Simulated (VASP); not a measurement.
Here is a VASP 6.6.1 calculation.

The input INCAR:

```
PREC = Accurate ; ENCUT = 520
EDIFF = 1E-7 ; ISMEAR = 0
SIGMA = 0.1 ; LREAL = F
LASPH = T ; NELM = 60
ALGO = Normal ; ISIF = 2
LWAVE = F ; LCHARG = T
GGA = PE ; LELF = T
LVHAR = T ; NBANDS = 14
```

The input KPOINTS:

```
regular mesh
0
Gamma
  6 6 6
```

File POSCAR:

```
TeF
1.0
    0.0000000000      3.0067963700      3.0067963700
    3.0067963700      0.0000000000      3.0067963700
    3.0067963700      3.0067963700      0.0000000000
Te F
1 1
Direct
    0.0000000000      0.0000000000      0.0000000000
    0.5000000000      0.5000000000      0.5000000000
```

Potentials or basis: VASP PAW PBE potentials, release 64 (Te, F).

Run with:

```bash
$ cat potpaw_PBE.64/Te/POTCAR potpaw_PBE.64/F/POTCAR > POTCAR
$ mpirun -np 1 vasp_std > vasp.out
```

Q: Predict the band gap on the k mesh.

A: Zero (an odd number of electrons rules out a gap without spin polarisation).

Q: Predict the pressure.

A: -7.5 GPa.

Caveat: the cell stands under tension; spin-orbit coupling is left out, which moves the levels of the heavy elements; an odd number of electrons without spin polarisation forces a metal; a magnetic or distorted state may lie lower.

The PBE single point behind this (2 atoms in its input) needed 29 s of wall time on one MPI rank of Intel Xeon Platinum 8488C (Sapphire Rapids). The host was shared with other jobs, which can slow a run.
